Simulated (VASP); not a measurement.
Here is a VASP 6.6.1 calculation.

File INCAR:

```
PREC = Accurate
ENCUT = 500
EDIFF = 1E-6
ISMEAR = 1
SIGMA = 0.001
LREAL = F
LASPH = T
NELM = 120
ALGO = Normal
ISIF = 2
LWAVE = F
LCHARG = F
GGA = PS
NBANDS = 16
GGA_COMPAT = F
```

Contents of KPOINTS:

```
Automatic mesh
0
Gamma
  11 11 11
```

The input POSCAR:

```
SiPb
1.0
    2.7433912084      0.0000000000      0.0000000000
    0.0000000000      2.7433912084      0.0000000000
    0.0000000000      0.0000000000      2.7433912084
Pb Si
1 1
Direct
    0.0000000000      0.0000000000      0.0000000000
    0.5000000000      0.5000000000      0.5000000000
```

Potentials or basis: VASP PAW PBE potentials, release 64 (Pb_d, Si).

The run is started by

```sh
$ cat potpaw_PBE.64/Pb_d/POTCAR potpaw_PBE.64/Si/POTCAR > POTCAR
$ mpirun -np 1 vasp_std > vasp.out
```

Question: Predict the pressure.

Answer: 307.6 GPa.

Question: Estimate the band gap on the k mesh.

Answer: Zero (bands 9 and 10 overlap by 5.56 eV).

Caveat: the cell stands under pressure; the PAW data sets were made with another functional, which shifts forces and pressure a little; spin-orbit coupling is left out, which moves the levels of the heavy elements.

The PBEsol single point behind this (2 atoms in its input) took 20 s of wall time on one MPI rank of Intel Xeon 8481C. The host was shared, so the time is rough.
